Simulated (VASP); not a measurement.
Wanted: the native input for a VASP 6.6.1 run.

```yaml
Task: single point
Functional: r2SCAN
Potentials_or_basis: VASP PAW PBE potentials, release 64 (Zn, S)
Cutoff: 520 eV
k_mesh: 8 × 8 × 8
Occupations: gaussian, width 0.01 eV
Spin: no spin polarisation
Dipole_correction: no
Further_INCAR_settings: ALGO = Normal; EDIFF = 1e-06; NBANDS = 16
```

The system is ZnS.

```
CELL_PARAMETERS angstrom
0.00000 2.62776 2.62776
2.62776 0.00000 2.62776
2.62776 2.62776 0.00000
ATOMIC_POSITIONS crystal
Zn 0.75000 0.75000 0.75000
S 0.00000 0.00000 0.00000
```

These files were run (other wordings do the same):

POSCAR

```
ZnS
1.0
    0.0000000000      2.6277620009      2.6277620009
    2.6277620009      0.0000000000      2.6277620009
    2.6277620009      2.6277620009      0.0000000000
Zn S
1 1
Direct
    0.7500000000      0.7500000000      0.7500000000
    0.0000000000      0.0000000000      0.0000000000
```

INCAR.step1

```
PREC = Accurate
ENCUT = 520
ISMEAR = 0
SIGMA = 0.01
LREAL = F
LASPH = T
NELM = 60
NBANDS = 16
GGA = PE
ALGO = Normal
EDIFF = 1E-4
LWAVE = T
LCHARG = F
```

INCAR.step2

```
PREC = Accurate
ENCUT = 520
EDIFF = 1E-6
ISMEAR = 0
SIGMA = 0.01
LREAL = F
LASPH = T
NELM = 60
ALGO = Normal
ISIF = 2
LWAVE = F
LCHARG = T
METAGGA = R2SCAN
LMIXTAU = T
LELF = T
LVHAR = T
NBANDS = 16
ISTART = 1
```

KPOINTS

```
regular mesh
0
Gamma
  8 8 8
```

Potentials or basis: VASP PAW PBE potentials, release 64 (Zn, S).

The run is started by

```console
$ cat potpaw_PBE.64/Zn/POTCAR potpaw_PBE.64/S/POTCAR > POTCAR
$ cp INCAR.step1 INCAR
$ mpirun -np 1 vasp_std > vasp.out
$ cp INCAR.step2 INCAR
$ mpirun -np 1 vasp_std > vasp.out
```

It gave:

```yaml
Pressure: 7.0 GPa
Band_gap_on_the_k_mesh: 3.07 eV
```

Caveat: the cell stands under pressure; the PAW data sets were made with another functional, which shifts forces and pressure a little.

Wall time 67 s on 1 thread of Intel(R) Xeon(R) Platinum 8259CL CPU @ 2.50GHz (Skylake/Cascade Lake) (shared host), peak memory 0.17 GiB.
